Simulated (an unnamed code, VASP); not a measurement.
# Two plane-wave programs on MgO

Contents of INCAR:

```
SYSTEM = MgO
ALGO     = Normal         ! electronic algorithm
EDIFF    = 1E-6           ! SCF threshold, eV
ENCUT    = 600            ! plane-wave cutoff, eV
GGA      = PE             ! functional
GGA_COMPAT= .FALSE.      
ISIF     = 2              ! what is computed and relaxed
ISMEAR   = 0              ! smearing method
LASPH    = .TRUE.         ! aspherical terms in the spheres
LCHARG   = .TRUE.         ! write CHGCAR
LELF     = .TRUE.         ! ELF
LREAL    = .FALSE.        ! projectors in reciprocal space
LVHAR    = .TRUE.       
LWAVE    = .FALSE.        ! write WAVECAR
NBANDS   = 16             ! bands
NELM     = 120            ! most SCF steps
PREC     = Accurate       ! precision mode
SIGMA    = 0.05           ! smearing width, eV
```

Contents of KPOINTS:

```
k-points
0
G
  9 9 6
  0 0 0
```

Contents of POSCAR:

```
MgO
1.0
    3.4769000000      0.0000000000      0.0000000000
   -1.7384500000      3.0110837264      0.0000000000
    0.0000000000      0.0000000000      4.0267000000
Mg O
2 2
Direct
    0.6666666667      0.3333333333      0.7500000000
    0.3333333333      0.6666666667      0.2500000000
    0.6666666667      0.3333333333      0.2500000000
    0.3333333333      0.6666666667      0.7500000000
```

Input for the unnamed code:

```yaml
crystal:
  lattice:
    - [3.4769, 0.0, 0.0]
    - [-1.73845, 3.0110837264, 0.0]
    - [0.0, 0.0, 4.0267]
  atoms:
    - { symbol: Mg, position: [0.6666666667, 0.3333333333, 0.75] }
    - { symbol: Mg, position: [0.3333333333, 0.6666666667, 0.25] }
    - { symbol: O, position: [0.6666666667, 0.3333333333, 0.25] }
    - { symbol: O, position: [0.3333333333, 0.6666666667, 0.75] }
basis:
  ecutwfc: 520.0
kpoints:
  mp_grid: { grid: [9, 9, 6] }
hamiltonian:
  xc: pbe
scf:
  occupations: { method: gaussian, width: 0.05 }
output:
  forces: true
  stress: true
  eigenvalues: true
```

Alike in both runs: task single point; functional PBE; k mesh 9 × 9 × 6; occupations gaussian, width 0.05 eV; no spin polarisation.

|  | VASP | unnamed code |
| --- | --- | --- |
| version | VASP 6.6.1 | unnamed code |
| potentials or method | VASP PAW PBE potentials, release 64 (Mg, O) | scalar-relativistic, plane waves, PAW |
| plane-wave cutoff (eV) | 600 | 520 |
| valence electrons in the cell | 16 | 32 |

|  | VASP | unnamed code | unnamed code less VASP |
| --- | --- | --- | --- |
| gap on the k mesh at the Fermi level (eV) | 3.69 | 3.70 | +0.015 |
| least direct gap on the mesh (eV) | 3.69 | 3.70 | +0.015 |
| pressure (GPa) | 11.1 | 11.8 | +0.69 |
| traceless stress, the component that is largest in VASP (GPa) | 6.77 | 6.83 | +0.063 |

With one functional, cell and mesh, what is left measures potentials, basis and numerics. VASP's potentials hold 16 valence electrons a cell and the unnamed code's 32, so a difference there can come from the potentials and not from the codes.

Cost of the runs:

- unnamed code: 2.5 s of wall time on 1 thread of an Arm Neoverse V2, started by `dft run input.yaml --threads 1 --pin off --max-ram 2048MiB --backend cpu --events-out ev --progress --plain --runs-dir out`.

Each run was timed once on a host shared with other jobs, which can slow it. A run may also have computed things that aren't shown. The unnamed code was a development build. These times show the scale of the cost.
